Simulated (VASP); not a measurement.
Here is a VASP 6.6.1 calculation.

The input INCAR:

```
PREC     = Accurate       # precision mode
ENCUT    = 520            # plane-wave cutoff, eV
EDIFF    = 1E-6           # SCF threshold, eV
ISMEAR   = 0              # smearing method
SIGMA    = 0.05           # smearing width, eV
LREAL    = Auto         
LASPH    = T              # aspherical terms in the spheres
NELM     = 80             # most SCF steps
ALGO     = Normal         # electronic algorithm
ISIF     = 2              # what is computed and relaxed
LWAVE    = F              # write WAVECAR
LCHARG   = F              # write CHGCAR
GGA      = PS             # functional
NBANDS   = 46             # bands
```

The input KPOINTS:

```
regular mesh
0
Gamma
  2 4 1
```

POSCAR

```
Al18Cl
1.0
   12.1500000000      0.0000000000      0.0000000000
    0.0000000000      5.7275650000      0.0000000000
    0.0000000000      0.0000000000     15.8637820000
Al Cl
18 1
Direct
    0.0000000000      0.0000000000      0.0630366706
    0.3333333333      0.0000000000      0.0630366706
    0.6666666667      0.0000000000      0.0630366706
    0.0000000000      0.5000000873      0.0630366706
    0.3333333333      0.5000000873      0.0630366706
    0.6666666667      0.5000000873      0.0630366706
    0.1668203292      0.2495612010      0.1531381987
    0.5005534156      0.2492715491      0.1535897304
    0.8330539095      0.2494564444      0.1528146315
    0.1668782716      0.7496747745      0.1545913200
    0.5032886420      0.7502738075      0.1535271350
    0.8300494650      0.7502675221      0.1524811044
   -0.0021361317     -0.0030730337      0.2423618151
    0.3352960494     -0.0026267707      0.2428789680
    0.6673836214      0.0164235587      0.2443759628
   -0.0022946502      0.5018218039      0.2423299816
    0.3354334979      0.5012374369      0.2427783614
    0.6672816461      0.4820488288      0.2448996715
    0.6667018107      0.7486485094      0.3604510576
```

Potentials or basis: VASP PAW PBE potentials, release 64 (Al, Cl).

Run with:

```bash
$ cat potpaw_PBE.64/Al/POTCAR potpaw_PBE.64/Cl/POTCAR > POTCAR
$ mpirun -np 1 vasp_std > vasp.out
```

Question: What does it give for the largest force?

Answer: 0.383 eV/Å.

Question: Predict the band gap on the k mesh.

Answer: Zero (an odd number of electrons rules out a gap without spin polarisation).

Forces in eV/Å, atoms in the order of the input:
```
Al  -0.049 -0.047  0.006
Al   0.072 -0.045  0.027
Al  -0.014  0.376 -0.073
Al  -0.052  0.044  0.010
Al   0.076  0.041  0.030
Al  -0.014 -0.376 -0.052
Al  -0.011  0.004  0.000
Al  -0.015  0.021 -0.006
Al   0.016  0.017  0.006
Al  -0.010 -0.005  0.003
Al  -0.010 -0.023 -0.015
Al   0.015 -0.021  0.018
Al   0.004  0.001  0.016
Al  -0.001 -0.010  0.000
Al  -0.008  0.001  0.021
Al   0.004  0.003  0.015
Al   0.000  0.017  0.000
Al  -0.007  0.003 -0.016
Cl   0.005  0.002  0.010
```

Caveat: there is no dipole correction, which matters where the two faces differ; the PAW data sets were made with another functional, which shifts forces and pressure a little.

Timing: the PBEsol single point behind this (19 atoms in its input) took 16 min of wall time on one MPI rank of Intel Xeon Platinum 8488C (Sapphire Rapids). The host was shared with other jobs.
